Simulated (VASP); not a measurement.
# Ga2HN2 in VASP: notebook

Ga2HN2 is run at these levels: PBE+D3(BJ); tasks: single point.

All numbers are computed with VASP 6.6.1; they aren't measurements. Logs are shortened: lines on timing, memory, paths and dates and some standing lists are left out, and cuts for length are marked.

### 1 The cell of the first run

The cell holds a slab with vacuum, 10 atoms: a = 6.413 Å, b = 6.413 Å, c = 18.000 Å, α = 90.00°, β = 90.00°, γ = 120.00°.

### 2 Single point, PBE+D3(BJ)

INCAR

```
SYSTEM = Ga2HN2
PREC = Accurate
ENCUT = 520
EDIFF = 1E-6
ISMEAR = 0
SIGMA = 0.05
LREAL = .FALSE.
LASPH = .TRUE.
NELM = 120
ALGO = Normal
ISIF = 2
LWAVE = .FALSE.
LCHARG = .FALSE.
LDIPOL = .TRUE.
IDIPOL = 3
DIPOL = 0.5 0.5 0.231
GGA = PE
IVDW = 12
NBANDS = 48
GGA_COMPAT = .FALSE.
NELMDL = -8
```

KPOINTS

```
Automatic mesh
0
G
  6 6 1
  0 0 0
```

POSCAR

```
Ga2HN2
1.0
    6.4131457415     -0.0000000001      0.0000000000
   -3.2065728707      5.5539471303      0.0000000000
    0.0000000000      0.0000000000     18.0000000000
Ga N H
4 4 2
Direct
    0.1666666667      0.3333333333      0.2222222222
    0.1666666667      0.8333333333      0.2222222222
    0.6666666667      0.3333333333      0.2222222222
    0.6666666667      0.8333333333      0.2222222222
    0.3333333333      0.1666666667      0.2222222222
    0.3333333333      0.6666666667      0.2222222222
    0.8333333333      0.1666666667      0.2222222222
    0.8333333333      0.6666666667      0.2222222222
    0.9242514125      0.9242515048      0.2650000000
    0.5757485875      0.5757484952      0.2650000000
```

Potentials or basis: VASP PAW PBE potentials, release 64 (Ga_d, N, H).

Started as:

```console
> cat potpaw_PBE.64/Ga_d/POTCAR potpaw_PBE.64/N/POTCAR potpaw_PBE.64/H/POTCAR > POTCAR
> mpirun -np 1 vasp_std > vasp.out
```

OUTCAR:

```text
SYSTEM = Ga2HN2
   PREC = Accurate
   ENCUT = 520
   EDIFF = 1E-6
   ISMEAR = 0
   LREAL = .FALSE.
   LASPH = .TRUE.
   NELM = 120
   ISIF = 2
   GGA = PE
   IVDW = 12
   NELMDL = -8
 IVDW          = 12

 ion  position               nearest neighbor table
   1  0.167  0.333  0.222-   5 1.85   6 1.85   7 1.85
   2  0.167  0.833  0.222-   6 1.85   5 1.85   8 1.85
   3  0.667  0.333  0.222-   7 1.85   8 1.85   5 1.85
   4  0.667  0.833  0.222-   9 1.64  10 1.64   8 1.85   7 1.85   6 1.85
   5  0.333  0.167  0.222-   1 1.85   2 1.85   3 1.85
   6  0.333  0.667  0.222-   2 1.85   1 1.85   4 1.85
   7  0.833  0.167  0.222-   3 1.85   4 1.85   1 1.85
   8  0.833  0.667  0.222-   4 1.85   3 1.85   2 1.85
   9  0.924  0.924  0.265-   4 1.64
  10  0.576  0.576  0.265-   4 1.64

  LATTYP: Found a hexagonal cell.
 ALAT       =     6.4131457415
 C/A-ratio  =     2.8067349045

  Lattice vectors:

 A1 = (   6.4131457415,  -0.0000000001,   0.0000000000)
 A2 = (  -3.2065728707,   5.5539471303,   0.0000000000)
 A3 = (   0.0000000000,   0.0000000000,  18.0000000000)

Analysis of symmetry for initial positions (statically):
=====================================================================
 Subroutine PRICEL returns:
 Original cell was already a primitive cell.

 Routine SETGRP: Setting up the symmetry group for a
 hexagonal supercell.

 Subroutine GETGRP returns: Found  2 space group operations
 (whereof  1 operations were pure point group operations)
 out of a pool of 24 trial point group operations.

The static configuration has the point symmetry C_1 .
 The point group associated with its full space group is C_1h.

Analysis of symmetry for dynamics (positions and initial velocities):
=====================================================================
 Subroutine PRICEL returns:
 Original cell was already a primitive cell.

 Routine SETGRP: Setting up the symmetry group for a
 hexagonal supercell.

 Subroutine GETGRP returns: Found  2 space group operations
 (whereof  1 operations were pure point group operations)
 out of a pool of 24 trial point group operations.

The dynamic configuration has the point symmetry C_1 .
 The point group associated with its full space group is C_1h.

 Subroutine INISYM returns: Found  2 space group operations
 (whereof  1 operations are pure point group operations),
 and found     1 'primitive' translations

----------------------------------------------------------------------------------------

                                     Primitive cell

  volume of cell :     641.1289

  direct lattice vectors                    reciprocal lattice vectors
     6.413145742 -0.000000000  0.000000000     0.155929717  0.090026064  0.000000000
    -3.206572871  5.553947130  0.000000000     0.000000000  0.180052128  0.000000000
     0.000000000  0.000000000 18.000000000     0.000000000  0.000000000  0.055555556

  length of vectors
     6.413145742  6.413145741 18.000000000     0.180052128  0.180052128  0.055555556

  position of ions in fractional coordinates (direct lattice)
     0.166666667  0.333333333  0.222222222
     0.166666667  0.833333333  0.222222222
     0.666666667  0.333333333  0.222222222
     0.666666667  0.833333333  0.222222222
     0.333333333  0.166666667  0.222222222
     0.333333333  0.666666667  0.222222222
     0.833333333  0.166666667  0.222222222
     0.833333333  0.666666667  0.222222222
     0.924251412  0.924251505  0.265000000
     0.575748588  0.575748495  0.265000000

  ion indices of the primitive-cell ions
   primitive index   ion index
                 1           1
                 2           2
                 3           3
                 4           4
                 5           5
                 6           6
                 7           7
                 8           8
                 9           9
                10          10

----------------------------------------------------------------------------------------

 KPOINTS: Automatic mesh

Automatic generation of k-mesh.
 Grid dimensions read from file:
 generate k-points for:    6    6    1

 Generating k-lattice:

  Cartesian coordinates                     Fractional coordinates (reciprocal lattice)
     0.025988286  0.015004344  0.000000000     0.166666667  0.000000000  0.000000000
     0.000000000  0.030008688  0.000000000     0.000000000  0.166666667  0.000000000
     0.000000000  0.000000000  0.055555556     0.000000000  0.000000000  1.000000000

  Length of vectors
     0.030008688  0.030008688  0.055555556

  Shift w.r.t. Gamma in fractional coordinates (k-lattice)
     0.000000000  0.000000000  0.000000000

 Subroutine IBZKPT returns following result:
 ===========================================

 Found     13 irreducible k-points:

 Following reciprocal coordinates:
            Coordinates               Weight
  0.000000  0.000000  0.000000      1.000000
  0.166667  0.000000  0.000000      4.000000
 -0.166667  0.166667  0.000000      2.000000
  0.333333  0.000000  0.000000      4.000000
 -0.333333  0.333333  0.000000      2.000000
  0.500000  0.000000  0.000000      2.000000
  0.500000  0.500000  0.000000      1.000000
  0.166667  0.166667  0.000000      2.000000
 -0.166667  0.333333  0.000000      4.000000
  0.333333  0.166667  0.000000      4.000000
 -0.166667  0.500000  0.000000      4.000000
  0.500000  0.333333  0.000000      4.000000
  0.333333  0.333333  0.000000      2.000000
   k-points           NKPTS =     13   k-points in BZ     NKDIM =     13   number of bands    NBANDS=     48
   number of dos      NEDOS =    301   number of ions     NIONS =     10
   total plane-waves  NPLWV = 322560
   dimension x,y,z NGX =    48 NGY =   48 NGZ =  140
   dimension x,y,z NGXF=    96 NGYF=   96 NGZF=  280
   ions per type =               4   4   2
   NGX,Y,Z   is equivalent  to a cutoff of  12.44, 12.44, 12.93 a.u.
   NGXF,Y,Z  is equivalent  to a cutoff of  24.89, 24.89, 25.86 a.u.
 SYSTEM =  Ga2HN2
   PREC   = accura    normal or accurate (medium, high low for compatibility)
   ISTART =      0    job   : 0-new  1-cont  2-samecut
   ICHARG =      2    charge: 1-file 2-atom 10-const
   ISPIN  =      1    spin polarized calculation?
   LNONCOLLINEAR =      F non collinear calculations
   LSORBIT =      F    spin-orbit coupling
   LASPH  =      T    aspherical Exc in radial PAW
   ENCUT  =  520.0 eV  38.22 Ry    6.18 a.u.  11.92 11.92 33.47*2*pi/ulx,y,z
   NELM   =    120;   NELMIN=  2; NELMDL= -8     # of ELM steps
   EDIFF  = 0.1E-05   stopping-criterion for ELM
   LREAL  =      F    real-space projection
   EDIFFG = 0.1E-04   stopping-criterion for IOM
   NSW    =      0    number of steps for IOM
   IBRION =     -1    ionic relax: 0-MD 1-quasi-New 2-CG
   NFREE  =      0    steps in history (QN), initial steepest desc. (CG)
   ISIF   =      2    stress and relaxation
   ISYM   =      2    0-nonsym 1-usesym 2-fastsym
   POTIM  = 0.5000    time-step for ionic-motion
   TEBEG  =    0.0;   TEEND  =   0.0 temperature during run
   PSTRESS=    0.0 pullay stress
   NELECT =      74.0000    total number of electrons
   NUPDOWN=      -1.0000    fix difference up-down
   EMIN   =  10.00;   EMAX   =-10.00  energy-range for DOS
   EFERMI =   0.00;   METHOD = LEGACY
   ISMEAR =     0;   SIGMA  =   0.05  broadening in eV -4-tet -1-fermi 0-gaus
   EFERMI_NEDOS =   21; number of points for ismear=-14 and -15
   IALGO  =     38    algorithm
   IMIX   =      4    mixing-type and parameters
     AMIX     =   0.40;   BMIX     =  1.00
     AMIX_MAG =   1.60;   BMIX_MAG =  1.00
  volume/ion in A,a.u.               =      64.11       432.66
  Fermi-wavevector in a.u.,A,eV,Ry     =   0.797083  1.506269  8.644346  0.635342
  Thomas-Fermi vector in A             =   1.903732
   LORBIT       =      0    0 simple, 1 ext, 2 COOP (PROOUT), +10 PAW based schemes
   GGA     = PE    functional components
   LHFCALC =     F    Hartree Fock is set to
   AEXX    =    0.0000 exact exchange contribution
   IVDW    =    12    specifies the selected vdW correction
   LEPSILON=     F    determine dielectric tensor
   LRPA    =     F    only Hartree local field effects (RPA)
 non-spin polarized calculation
 Gauss-broadening in eV      SIGMA  =   0.05
  energy-cutoff  :      520.00
  volume of cell :      641.13
 maximum number of plane-waves:     17274
   NGX = 23   NGY = 23   NGZ = 67

 number of electron      73.9999969 magnetization

 dipolmoment           0.000000      0.000000      0.022830 electrons x Angstroem

 Free energy of the ion-electron system (eV)
  ---------------------------------------------------
  ext. energy  EPLUGINS =         0.00000000
  ---------------------------------------------------
  free energy    TOTEN  =       -46.18767063 eV

  energy without entropy =      -46.18265544  energy(sigma->0) =      -46.18516304

 E-fermi :  -1.9632     XC(G=0):  -2.5681

 val. band max:       -1.9750848425   @ k =   0.3333   0.1667   0.0000
 cond. band min:      -1.8818175621   @ k =  -0.1667   0.3333   0.0000
 fundamental gap:      0.0932672804
 Fermi energy:        -1.9631775119

 k-point     1 :       0.0000    0.0000    0.0000
  band No.  band energies     occupation
      1     -19.9001      2.00000
      2     -18.9982      2.00000
      3     -18.7598      2.00000
      4     -18.6420      2.00000
      5     -17.5558      2.00000
      6     -17.4999      2.00000
[... 40 lines left out ...]
     47       2.3868      0.00000
     48       2.7726      0.00000
[... 610 lines left out ...]
     47       3.0050      0.00000
     48       3.0791      0.00000

------------------------ aborting loop because EDIFF is reached ----------------------------------------

 vacuum level on the upper side and lower side of the slab       (xc-potential included)        -0.057        -0.162

 Edisp (eV)   -0.83660

 E8    (eV) :    -0.3401

  FORCE on cell =-STRESS in cart. coord.  units (eV):
  Direction    XX          YY          ZZ          XY          YZ          ZX
  --------------------------------------------------------------------------------------
  -------------------------------------------------------------------------------------
  Total      11.74944    10.24456     2.35778    -1.30327    -0.15928     0.27588
  in kB      29.36178    25.60108     5.89207    -3.25686    -0.39803     0.68942
  external pressure =       20.28 kB  Pullay stress =        0.00 kB

 VOLUME and BASIS-vectors are now :
 -----------------------------------------------------------------------------
  energy-cutoff  :      520.00
  volume of cell :      641.13
      direct lattice vectors                 reciprocal lattice vectors
     6.413145742 -0.000000000  0.000000000     0.155929717  0.090026064  0.000000000
    -3.206572871  5.553947130  0.000000000     0.000000000  0.180052128  0.000000000
     0.000000000  0.000000000 18.000000000     0.000000000  0.000000000  0.055555556

 POSITION                                       TOTAL-FORCE (eV/Angst)
 -----------------------------------------------------------------------------------
      0.00000      1.85132      4.00000         0.244969     -0.141433      0.107600
     -1.60329      4.62829      4.00000         0.973271      0.630852     -0.439247
      3.20657      1.85132      4.00000        -0.059698     -1.158303     -0.439247
      1.60329      4.62829      4.00000        -2.142757      1.237121     -0.493400
      1.60329      0.92566      4.00000         0.043836     -0.025309     -0.084508
     -0.00000      3.70263      4.00000        -0.753515     -0.028914     -0.321922
      4.80986      0.92566      4.00000        -0.351718      0.667020     -0.321922
      3.20657      3.70263      4.00000         1.686939     -0.973955     -1.182881
      2.96368      5.13324      4.77000         0.655118      0.720539      1.587764
      1.84618      3.19768      4.77000        -0.296446     -0.927619      1.587764
 -----------------------------------------------------------------------------------
    total drift:                                0.000127      0.000165      0.002313

  FREE ENERGIE OF THE ION-ELECTRON SYSTEM (eV)
  ---------------------------------------------------
  free  energy   TOTEN  =       -47.0242738423 eV

  energy  without entropy=      -47.0192586484  energy(sigma->0) =      -47.02176625

 vacuum level on the upper side and lower side of the slab         1.543         1.436
```

Run time: 22 min. Hardware: 1 thread of Oxide Virtual Turin-like, shared host; peak memory 0.79 GiB.

What came out:

```
Free energy                : -47.0243 eV
Largest force              : 2.523 eV/Å
Band gap on the k mesh     : zero (bands 37 and 38 overlap by 1.37 eV)
Dispersion energy per atom : -0.084 eV
```

Forces in eV/Å, atoms in the order of the input:
```
Ga   0.245 -0.141  0.108
Ga   0.973  0.631 -0.439
Ga  -0.060 -1.158 -0.439
Ga  -2.143  1.237 -0.493
N    0.044 -0.025 -0.085
N   -0.754 -0.029 -0.322
N   -0.352  0.667 -0.322
N    1.687 -0.974 -1.183
H    0.655  0.721  1.588
H   -0.296 -0.928  1.588
```

### 3 Single point, PBE+D3(BJ)

INCAR

```
SYSTEM = Ga2HN2
PREC = Accurate
ENCUT = 520
EDIFF = 1E-6
ISMEAR = 0
SIGMA = 0.05
LREAL = .False.
LASPH = .True.
NELM = 120
ALGO = Normal
ISIF = 2
LWAVE = .False.
LCHARG = .False.
LDIPOL = .True.
IDIPOL = 3
DIPOL = 0.5 0.5 0.238
GGA = PE
IVDW = 12
NBANDS = 48
GGA_COMPAT = .False.
NELMDL = -8
```

KPOINTS

```
regular mesh
0
Gamma
  6 6 1
  0 0 0
```

Changes to POSCAR since step 2:

```diff
@@ -16,3 +16,3 @@
     0.8333333333      0.6666666667      0.2222222222
-    0.9242514125      0.9242515048      0.2650000000
-    0.5757485875      0.5757484952      0.2650000000
+    0.9242514125      0.9242515048      0.3005555556
+    0.5757485875      0.5757484952      0.3005555556
```

Potentials or basis: VASP PAW PBE potentials, release 64 (Ga_d, N, H).

Started as:

```console
> cat potpaw_PBE.64/Ga_d/POTCAR potpaw_PBE.64/N/POTCAR potpaw_PBE.64/H/POTCAR > POTCAR
> mpirun -np 1 vasp_std > vasp.out
```

It took 23 min on 1 thread of Oxide Virtual Turin-like, shared host; peak memory 0.8 GiB.

Results (log left out):

```yaml
Free_energy: -48.1755 eV
Largest_force: 1.549 eV/Å
Band_gap_on_the_k_mesh: zero (bands 37 and 38 overlap by 0.60 eV)
Dispersion_energy_per_atom: -0.087 eV
```

Forces in eV/Å, atoms in the order of the input:
```
Ga   0.198 -0.114  0.313
Ga   0.300  0.384 -0.006
Ga  -0.182 -0.452 -0.006
Ga  -0.407  0.235  0.844
N    0.122 -0.071 -0.202
N   -0.423 -0.025 -0.301
N   -0.190  0.379 -0.301
N    0.995 -0.575 -1.038
H   -0.251  0.044  0.348
H   -0.164  0.195  0.348
```

Levels at points of the mesh, in eV from the Fermi level:
```
           k point  band 34  band 35  band 36  band 37  band 38  band 39  band 40  band 41
(0.00, 0.00, 0.00)    -1.72    -1.71    -1.66    -0.81    -0.48     1.81     3.45     3.51
(0.50, 0.00, 0.00)    -2.58    -2.06    -1.81    -0.10     0.27     3.13     3.22     3.79
(0.50, 0.50, 0.00)    -2.65    -2.00    -1.96     0.06     0.30     2.83     3.28     3.88
```

### 4 Single point, PBE+D3(BJ)

INCAR

```
SYSTEM = Ga2HN2
PREC = Accurate
ENCUT = 520
EDIFF = 1E-6
ISMEAR = 0
SIGMA = 0.05
LREAL = .FALSE.
LASPH = .TRUE.
NELM = 120
ALGO = Normal
ISIF = 2
LWAVE = .FALSE.
LCHARG = .FALSE.
LDIPOL = .TRUE.
IDIPOL = 3
DIPOL = 0.5 0.5 0.227
GGA = PE
IVDW = 12
NBANDS = 48
GGA_COMPAT = .FALSE.
NELMDL = -8
```

KPOINTS

```
regular mesh
0
G
  6 6 1
  0 0 0
```

Changes to POSCAR since step 3:

```diff
@@ -16,3 +16,3 @@
     0.8333333333      0.6666666667      0.2222222222
-    0.9242514125      0.9242515048      0.3005555556
-    0.5757485875      0.5757484952      0.3005555556
+    0.9566068202      0.9566069296      0.2472222222
+    0.5433931798      0.5433930704      0.2472222222
```

Started as:

```console
> cat potpaw_PBE.64/Ga_d/POTCAR potpaw_PBE.64/N/POTCAR potpaw_PBE.64/H/POTCAR > POTCAR
> mpirun -np 1 vasp_std > vasp.out
```

Wall time 21 min (1 thread of Oxide Virtual Turin-like, shared host); peak memory 0.79 GiB.

The run converged. Its results:

| Property | Result |
| --- | --- |
| Free energy | -46.4931 eV |
| Largest force | 1.891 eV/Å |
| Band gap on the k mesh | zero (bands 37 and 38 overlap by 1.47 eV) |
| Dispersion energy per atom | -0.084 eV |

Forces on the atoms (eV/Å):
```
Ga   0.220 -0.127  0.008
Ga   0.824  0.520 -0.338
Ga  -0.039 -0.973 -0.338
Ga  -1.602  0.925 -0.393
N    0.060 -0.034 -0.125
N   -0.723  0.141 -0.210
N   -0.483  0.556 -0.210
N    1.023 -0.591 -0.674
H    0.877  0.685  1.140
H   -0.155 -1.102  1.140
```

Levels at points of the mesh, in eV from the Fermi level:
```
           k point  band 34  band 35  band 36  band 37  band 38  band 39  band 40  band 41
(0.00, 0.00, 0.00)    -2.78    -2.78    -2.61    -1.72    -1.05     1.17     2.24     2.32
(0.50, 0.00, 0.00)    -3.63    -2.99    -2.74    -0.18     0.50     2.26     2.43     2.85
(0.50, 0.50, 0.00)    -3.74    -2.86    -2.85    -0.30     1.02     1.81     2.56     2.88
```

### 5 Overview

| cell | gap on the mesh (eV) | largest force (eV/Å) |
| --- | --- | --- |
| as given, atomic positions A | none | 2.52 |
| as given, atomic positions B | none | 1.55 |
| as given, atomic positions C | none | 1.89 |

Alike in all rows: task single point; level PBE+D3(BJ); potentials or basis VASP PAW PBE potentials, release 64 (Ga_d, N, H); no spin polarisation; k mesh 6 × 6 × 1; cutoff (eV) 520; smearing gaussian 0.05 eV.

Absolute energies hang on the potentials; compare differences alone.

The gap in the log of VASP goes by the Fermi energy; the results here count the filled bands.